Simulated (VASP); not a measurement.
Here is a VASP 6.6.1 calculation.

File INCAR:

```
SYSTEM = TiCo
ALGO = Normal
EDIFF = 1E-6
ENCUT = 520
GGA = PS
ISIF = 2
ISMEAR = -1
ISPIN = 2
LASPH = .True.
LCHARG = .True.
LELF = .True.
LMAXMIX = 4
LORBIT = 11
LREAL = .False.
LVHAR = .True.
LWAVE = .False.
MAGMOM = 2 1
NBANDS = 22
NELM = 150
PREC = Accurate
SIGMA = 0.05
```

KPOINTS

```
k-points
0
Gamma
  9 9 9
  0 0 0
```

File POSCAR:

```
TiCo
1.0
    2.8913756319      0.0000000000      0.0000000000
    0.0000000000      2.8913756319      0.0000000000
    0.0000000000      0.0000000000      2.8913756319
Co Ti
1 1
Direct
    0.5000000000      0.5000000000      0.5000000000
    0.0000000000      0.0000000000      0.0000000000
```

Potentials or basis: VASP PAW PBE potentials, release 64 (Co, Ti_sv).

Launch:

```sh
$ cat potpaw_PBE.64/Co/POTCAR potpaw_PBE.64/Ti_sv/POTCAR > POTCAR
$ mpirun -np 1 vasp_std > vasp.out
```

**Question.** What does it give for the pressure?

**Answer.** 9.3 GPa.

**Question.** What does it give for the net moment?

**Answer.** 0.51 μB per cell.

Caveat: the cell stands under pressure; the PAW data sets were made with another functional, which shifts forces and pressure a little.

The PBEsol single point behind this (2 atoms in its input) took 40 s (wall time) on one MPI rank of Intel Xeon Platinum 8259CL (Skylake/Cascade Lake). The host was shared, so the time is rough.
